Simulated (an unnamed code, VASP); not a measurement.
**Two plane-wave programs on TiPt3**

```
CELL_PARAMETERS angstrom
3.84433 0.00000 0.00000
0.00000 3.84433 0.00000
0.00000 0.00000 3.84433
ATOMIC_POSITIONS crystal
Pt 0.50000 0.50000 0.00000
Pt 0.50000 0.00000 0.50000
Pt 0.00000 0.50000 0.50000
Ti 0.00000 0.00000 0.00000
```

Alike in both runs: task single point; functional PBE; k mesh 7 × 7 × 7; occupations fermi-dirac, width 0.05 eV; no spin polarisation.

|  | VASP | unnamed code |
| --- | --- | --- |
| version | VASP 6.6.1 | unnamed code |
| potentials or method | VASP PAW PBE potentials, release 64 (Pt, Ti_sv) | unnamed-code PAW |
| plane-wave cutoff (eV) | 520 | 420 |
| valence electrons in the cell | 42 | 66 |

VASP gave:

```
gap on the k mesh at the Fermi level (eV) : none
pressure (GPa)                            : 22.5
```

**Question.** What did the unnamed code give for the same quantities?

**Answer.** gap on the k mesh at the Fermi level (eV): none; pressure (GPa): 22.9.

A gap of «none» marks a metal or a gap that the smearing closes. VASP's potentials hold 42 valence electrons a cell and the unnamed code's 66, so a difference there can come from the potentials and not from the codes.

Neither program's run includes spin-orbit coupling.

How long it took:

- unnamed code: 0.98 s of wall time on 2 threads of an AMD EPYC 7B13 (Zen 3), started by `dft run input.yaml --threads 2 --pin off --max-ram 5120MiB --backend cpu --events-out ev --progress --plain --runs-dir out`.

Each time is that of a single run on a shared host, so it is rough. A run may also have computed things that aren't shown. The unnamed code was a development build.
